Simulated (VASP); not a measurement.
# Cl (Fm-3m) in VASP: notebook

Runs on Cl. Level: r2SCAN. Tasks: single point, relaxation of cell and atoms.

Program: VASP 6.6.1. These are calculated values, not measurements. Logs are shortened: lines on timing, memory, paths and dates and some standing lists are left out, and cuts for length are marked.

## 1. The cell of the first run

It takes space group Fm-3m (No. 225, cubic). The conventional cell has a = 4.356 Å, b = 4.356 Å, c = 4.356 Å, α = 90.00°, β = 90.00°, γ = 90.00°. Within 4.1 Å of Cl (site symmetry m-3m) lie 12 Cl at 3.08 Å.

## 2. Single point, r2SCAN

POSCAR

```
Cl
1.0
    0.0000000000      2.1778049767      2.1778049767
    2.1778049767      0.0000000000      2.1778049767
    2.1778049767      2.1778049767      0.0000000000
Cl
1
Direct
    0.0000000000      0.0000000000      0.0000000000
```

INCAR.step1

```
SYSTEM = Cl
PREC = Accurate
ENCUT = 520
ISMEAR = 0
SIGMA = 0.1
LREAL = .False.
LASPH = .True.
NELM = 80
NBANDS = 10
GGA = PE
ALGO = Normal
EDIFF = 1E-4
LWAVE = .True.
LCHARG = .False.
```

INCAR.step2

```
SYSTEM = Cl
PREC = Accurate
ENCUT = 520
EDIFF = 1E-6
ISMEAR = 0
SIGMA = 0.1
LREAL = .False.
LASPH = .True.
NELM = 80
ALGO = Normal
ISIF = 2
LWAVE = .False.
LCHARG = .False.
METAGGA = R2SCAN
LMIXTAU = .True.
NBANDS = 10
ISTART = 1
```

KPOINTS

```
regular mesh
0
Gamma
  22 22 22
  0 0 0
```

Potentials or basis: VASP PAW PBE potentials, release 64 (Cl).

On the command line:

```
> cat potpaw_PBE.64/Cl/POTCAR > POTCAR
> cp INCAR.step1 INCAR
> mpirun -np 1 vasp_std > vasp.out
> cp INCAR.step2 INCAR
> mpirun -np 1 vasp_std > vasp.out
```

OUTCAR:

```text
SYSTEM = Cl
   PREC = Accurate
   ENCUT = 520
   EDIFF = 1E-6
   ISMEAR = 0
   LREAL = .False.
   LASPH = .True.
   NELM = 80
   ISIF = 2
   METAGGA = R2SCAN
   ISTART = 1

 ion  position               nearest neighbor table
   1  0.000  0.000  0.000-

  LATTYP: Found a face centered cubic cell.
 ALAT       =     4.3556099534

  Lattice vectors:

 A1 = (   0.0000000000,   2.1778049767,   2.1778049767)
 A2 = (   2.1778049767,   0.0000000000,   2.1778049767)
 A3 = (   2.1778049767,   2.1778049767,   0.0000000000)

Analysis of symmetry for initial positions (statically):
=====================================================================
 Subroutine PRICEL returns:
 Original cell was already a primitive cell.

 Routine SETGRP: Setting up the symmetry group for a
 face centered cubic supercell.

 Subroutine GETGRP returns: Found 48 space group operations
 (whereof 48 operations were pure point group operations)
 out of a pool of 48 trial point group operations.

The static configuration has the point symmetry O_h .

Analysis of symmetry for dynamics (positions and initial velocities):
=====================================================================
 Subroutine PRICEL returns:
 Original cell was already a primitive cell.

 Routine SETGRP: Setting up the symmetry group for a
 face centered cubic supercell.

 Subroutine GETGRP returns: Found 48 space group operations
 (whereof 48 operations were pure point group operations)
 out of a pool of 48 trial point group operations.

The dynamic configuration has the point symmetry O_h .

 Subroutine INISYM returns: Found 48 space group operations
 (whereof 48 operations are pure point group operations),
 and found     1 'primitive' translations

----------------------------------------------------------------------------------------

                                     Primitive cell

  volume of cell :      20.6579

  direct lattice vectors                    reciprocal lattice vectors
     0.000000000  2.177804977  2.177804977    -0.229588969  0.229588969  0.229588969
     2.177804977  0.000000000  2.177804977     0.229588969 -0.229588969  0.229588969
     2.177804977  2.177804977  0.000000000     0.229588969  0.229588969 -0.229588969

  length of vectors
     3.079881334  3.079881334  3.079881334     0.397659760  0.397659760  0.397659760

  position of ions in fractional coordinates (direct lattice)
     0.000000000  0.000000000  0.000000000

  ion indices of the primitive-cell ions
   primitive index   ion index
                 1           1

----------------------------------------------------------------------------------------

 KPOINTS: regular mesh

Automatic generation of k-mesh.
 Grid dimensions read from file:
 generate k-points for:   22   22   22

 Generating k-lattice:

  Cartesian coordinates                     Fractional coordinates (reciprocal lattice)
    -0.010435862  0.010435862  0.010435862     0.045454545  0.000000000  0.000000000
     0.010435862 -0.010435862  0.010435862     0.000000000  0.045454545  0.000000000
     0.010435862  0.010435862 -0.010435862     0.000000000  0.000000000  0.045454545

  Length of vectors
     0.018075444  0.018075444  0.018075444

  Shift w.r.t. Gamma in fractional coordinates (k-lattice)
     0.000000000  0.000000000  0.000000000

 Subroutine IBZKPT returns following result:
 ===========================================

 Found    328 irreducible k-points:

 Following reciprocal coordinates:
            Coordinates               Weight
  0.000000  0.000000  0.000000      1.000000
  0.045455  0.000000  0.000000      8.000000
  0.090909  0.000000  0.000000      8.000000
  0.136364  0.000000  0.000000      8.000000
  0.181818  0.000000  0.000000      8.000000
  0.227273  0.000000  0.000000      8.000000
[... 16 lines left out ...]
  0.500000  0.045455  0.000000     24.000000
 -0.454545  0.045455  0.000000     24.000000
 [... further k-points ...]
   k-points           NKPTS =    328   k-points in BZ     NKDIM =    328   number of bands    NBANDS=     10
   number of dos      NEDOS =    301   number of ions     NIONS =      1
   total plane-waves  NPLWV =  13824
   dimension x,y,z NGX =    24 NGY =   24 NGZ =   24
   dimension x,y,z NGXF=    48 NGYF=   48 NGZF=   48
   ions per type =               1
   NGX,Y,Z   is equivalent  to a cutoff of  12.95, 12.95, 12.95 a.u.
   NGXF,Y,Z  is equivalent  to a cutoff of  25.91, 25.91, 25.91 a.u.
 SYSTEM =  Cl
   PREC   = accura    normal or accurate (medium, high low for compatibility)
   ISTART =      1    job   : 0-new  1-cont  2-samecut
   ICHARG =      0    charge: 1-file 2-atom 10-const
   ISPIN  =      1    spin polarized calculation?
   LNONCOLLINEAR =      F non collinear calculations
   LSORBIT =      F    spin-orbit coupling
   LASPH  =      T    aspherical Exc in radial PAW
   ENCUT  =  520.0 eV  38.22 Ry    6.18 a.u.   5.73  5.73  5.73*2*pi/ulx,y,z
   NELM   =     80;   NELMIN=  2; NELMDL=  0     # of ELM steps
   EDIFF  = 0.1E-05   stopping-criterion for ELM
   LREAL  =      F    real-space projection
   EDIFFG = 0.1E-04   stopping-criterion for IOM
   NSW    =      0    number of steps for IOM
   IBRION =     -1    ionic relax: 0-MD 1-quasi-New 2-CG
   NFREE  =      0    steps in history (QN), initial steepest desc. (CG)
   ISIF   =      2    stress and relaxation
   ISYM   =      2    0-nonsym 1-usesym 2-fastsym
   POTIM  = 0.5000    time-step for ionic-motion
   TEBEG  =    0.0;   TEEND  =   0.0 temperature during run
   PSTRESS=    0.0 pullay stress
   NELECT =       7.0000    total number of electrons
   NUPDOWN=      -1.0000    fix difference up-down
   EMIN   =  10.00;   EMAX   =-10.00  energy-range for DOS
   EFERMI =   0.00;   METHOD = LEGACY
   ISMEAR =     0;   SIGMA  =   0.10  broadening in eV -4-tet -1-fermi 0-gaus
   EFERMI_NEDOS =   21; number of points for ismear=-14 and -15
   IALGO  =     38    algorithm
   IMIX   =      4    mixing-type and parameters
     AMIX     =   0.40;   BMIX     =  1.00
     AMIX_MAG =   1.60;   BMIX_MAG =  1.00
  volume/ion in A,a.u.               =      20.66       139.41
  Fermi-wavevector in a.u.,A,eV,Ry     =   1.141332  2.156804 17.723465  1.302638
  Thomas-Fermi vector in A             =   2.278032
   LORBIT       =      0    0 simple, 1 ext, 2 COOP (PROOUT), +10 PAW based schemes
   METAGGA = R2SCAN    functional components
   LHFCALC =     F    Hartree Fock is set to
   AEXX    =    0.0000 exact exchange contribution
   IVDW    =     0    specifies the selected vdW correction
   LEPSILON=     F    determine dielectric tensor
   LRPA    =     F    only Hartree local field effects (RPA)
 non-spin polarized calculation
 Gauss-broadening in eV      SIGMA  =   0.10
  energy-cutoff  :      520.00
  volume of cell :       20.66
 maximum number of plane-waves:       568
   NGX = 11   NGY = 11   NGZ = 11

 number of electron       7.0000001 magnetization

 Free energy of the ion-electron system (eV)
  ---------------------------------------------------
  ext. energy  EPLUGINS =         0.00000000
  ---------------------------------------------------
  free energy    TOTEN  =        -5.17828937 eV

  energy without entropy =       -5.16914542  energy(sigma->0) =       -5.17371739

 E-fermi :   1.6597     XC(G=0): -10.1986

 val. band max:        1.6513775310   @ k =  -0.3182   0.2273   0.0455
 cond. band min:       1.6598433057   @ k =   0.5000   0.1818   0.0909
 fundamental gap:      0.0084657747
 Fermi energy:         1.6597036507

 k-point     1 :       0.0000    0.0000    0.0000
  band No.  band energies     occupation
      1     -14.4703      2.00000
      2       2.5230      0.00000
      3       2.5230      0.00000
      4       2.5230      0.00000
      5      12.7887      0.00000
      6      16.5147      0.00000
      7      16.5147      0.00000
      8      16.5147      0.00000
      9      20.5971      0.00000
     10      20.5971      0.00000

 k-point     2 :       0.0455    0.0000    0.0000
  band No.  band energies     occupation
      1     -14.4423      2.00000
      2       2.3780      0.00000
      3       2.5083      0.00000
      4       2.5083      0.00000
      5      12.9138      0.00000
      6      16.4061      0.00000
      7      16.5698      0.00000
      8      16.5698      0.00000
      9      20.4919      0.00000
     10      20.4919      0.00000

 k-point     3 :       0.0909    0.0000    0.0000
  band No.  band energies     occupation
      1     -14.3595      2.00000
      2       1.9713      0.00001
      3       2.4658      0.00000
      4       2.4658      0.00000
      5      13.2385      0.00000
      6      16.1602      0.00000
      7      16.7194      0.00000
      8      16.7194      0.00000
      9      20.2328      0.00000
     10      20.2328      0.00000

 k-point     4 :       0.1364    0.0000    0.0000
  band No.  band energies     occupation
      1     -14.2248      2.00000
      2       1.3710      1.99996
      3       2.4002      0.00000
      4       2.4002      0.00000
      5      13.6015      0.00000
      6      15.9840      0.00000
      7      16.9088      0.00000
      8      16.9088      0.00000
      9      19.9593      0.00000
     10      19.9593      0.00000
[... 222 lines left out ...]
 k-point    22 :       0.4545    0.0455    0.0000
  band No.  band energies     occupation
      1     -12.7723      2.00000
      2      -2.8706      2.00000
      3       1.8308      0.01554
      4       1.8482      0.00768
      5      12.6865      0.00000
      6      15.7113      0.00000
      7      16.0938      0.00000
      8      19.4606      0.00000
      9      22.9425      0.00000
     10      23.7112      0.00000

 k-point    23 :       0.5000    0.0455    0.0000
  band No.  band energies     occupation
      1     -12.6943      2.00000
      2      -3.0419      2.00000
      3       1.7858      0.07455
      4       1.8537      0.00608
      5      12.6303      0.00000
      6      15.6625      0.00000
      7      15.9932      0.00000
      8      19.6188      0.00000
      9      23.3863      0.00000
     10      23.8710      0.00000

 k-point    24 :      -0.4545    0.0455    0.0000
  band No.  band energies     occupation
      1     -12.7103      2.00000
      2      -3.0070      2.00000
      3       1.7644      0.13864
      4       1.8827      0.00161
      5      12.6444      0.00000
      6      15.7056      0.00000
      7      15.9773      0.00000
      8      19.5942      0.00000
      9      23.5127      0.00000
     10      23.5205      0.00000

 [... further k-points ...]

------------------------ aborting loop because EDIFF is reached ----------------------------------------

  FORCE on cell =-STRESS in cart. coord.  units (eV):
  Direction    XX          YY          ZZ          XY          YZ          ZX
  --------------------------------------------------------------------------------------
  -------------------------------------------------------------------------------------
  Total       -0.0172813     -0.0172813     -0.0172813      0.0000000      0.0000000     -0.0000000
  in kB       -1.3402935     -1.3402935     -1.3402935      0.0000000      0.0000000     -0.0000000
  external PRESSURE =      -1.3402935 kB  Pullay stress =       0.0000000 kB

 VOLUME and BASIS-vectors are now :
 -----------------------------------------------------------------------------
  energy-cutoff  :      520.00
  volume of cell :       20.66
      direct lattice vectors                 reciprocal lattice vectors
     0.000000000  2.177804977  2.177804977    -0.229588969  0.229588969  0.229588969
     2.177804977  0.000000000  2.177804977     0.229588969 -0.229588969  0.229588969
     2.177804977  2.177804977  0.000000000     0.229588969  0.229588969 -0.229588969

 POSITION                                       TOTAL-FORCE (eV/Angst)
 -----------------------------------------------------------------------------------
      0.00000      0.00000      0.00000        -0.000000      0.000000     -0.000000
 -----------------------------------------------------------------------------------
    total drift:                                0.000000      0.000000      0.000000

  FREE ENERGIE OF THE ION-ELECTRON SYSTEM (eV)
  ---------------------------------------------------
  free  energy   TOTEN  =        -5.1782893695 eV

  energy  without entropy=       -5.1691454188  energy(sigma->0) =       -5.17371739
```

Wall time 68 s (1 thread of Intel Xeon 8481C, shared host); peak memory 0.18 GiB.

What came out:

| Property | Result |
| --- | --- |
| Free energy | -5.1783 eV |
| Pressure | -0.1 GPa |
| Band gap on the k mesh | zero (an odd number of electrons rules out a gap without spin polarisation) |

Levels at points of the mesh, in eV from the Fermi level:
```
           k point  band 1  band 2  band 3  band 4  band 5  band 6  band 7  band 8  band 9
(0.00, 0.00, 0.00)  -16.13    0.86    0.86    0.86   11.13   14.85   14.85   14.85   18.94
(0.50, 0.00, 0.00)  -14.36   -4.74    0.23    0.23   10.84   14.23   14.23   17.89   22.20
(0.50, 0.50, 0.00)  -13.76   -4.20   -1.09   -1.09    8.61    9.90   21.86   22.25   23.33
```

Caveat: the PAW data sets were made with another functional, which shifts forces and pressure a little; an odd number of electrons without spin polarisation forces a metal; a magnetic or distorted state may lie lower.

## 3. Relaxation of cell and atoms, r2SCAN

POSCAR

```
Cl
1.0
    0.0000000000      2.1766613572      2.1766613572
    2.1766613572      0.0000000000      2.1766613572
    2.1766613572      2.1766613572      0.0000000000
Cl
1
Direct
    0.0000000000      0.0000000000      0.0000000000
```

INCAR.step1

```
SYSTEM = Cl
  ALGO = Normal
  EDIFF = 1E-4
  ENCUT = 600
  GGA = PE
  ISMEAR = 0
  LASPH = .TRUE.
  LCHARG = .FALSE.
  LREAL = .FALSE.
  LWAVE = .TRUE.
  NELM = 60
  PREC = Accurate
  SIGMA = 0.1
```

INCAR.step2

```
SYSTEM = Cl
  ALGO = Normal
  EDIFF = 1E-6
  EDIFFG = -0.01
  ENCUT = 600
  IBRION = 2
  ISIF = 3
  ISMEAR = 0
  ISTART = 1
  LASPH = .TRUE.
  LCHARG = .FALSE.
  LMIXTAU = .TRUE.
  LREAL = .FALSE.
  LWAVE = .FALSE.
  METAGGA = R2SCAN
  NELM = 60
  NSW = 100
  PREC = Accurate
  SIGMA = 0.1
```

KPOINTS

```
k-points
0
G
  22 22 22
  0 0 0
```

Potentials or basis: VASP PAW PBE potentials, release 64 (Cl).

On the command line:

```
> cat potpaw_PBE.64/Cl/POTCAR > POTCAR
> cp INCAR.step1 INCAR
> mpirun -np 1 vasp_std > vasp.out
> cp INCAR.step2 INCAR
> mpirun -np 1 vasp_std > vasp.out
```

Wall time 2.2 min (1 thread of Intel Xeon 8481C, shared host); peak memory 0.19 GiB.

It converged, with:

| Item | Value |
| --- | --- |
| Free energy | -5.1792 eV |
| Pressure after relaxing | 0.0 GPa |
| Band gap on the k mesh | zero (an odd number of electrons rules out a gap without spin polarisation) |

Final structure:
```yaml
crystal:
  lattice:
    - [0.00000, 2.17666, 2.17666]
    - [2.17666, 0.00000, 2.17666]
    - [2.17666, 2.17666, 0.00000]
  atoms:
    - { symbol: Cl, position: [0.00000, 0.00000, 0.00000] }
```

Levels at points of the mesh, in eV from the Fermi level:
| k point | band 2 | band 3 | band 4 | band 5 | band 6 | band 7 |
| --- | --- | --- | --- | --- | --- | --- |
| (0.00, 0.00, 0.00) | 0.87 | 0.87 | 0.87 | 11.14 | 14.86 | 14.86 |
| (0.50, 0.00, 0.00) | -4.75 | 0.23 | 0.23 | 10.84 | 14.22 | 14.22 |
| (0.50, 0.50, 0.00) | -4.21 | -1.09 | -1.09 | 8.61 | 9.89 | 21.88 |

Caveat: the PAW data sets were made with another functional, which shifts forces and pressure a little; an odd number of electrons without spin polarisation forces a metal; a magnetic or distorted state may lie lower.
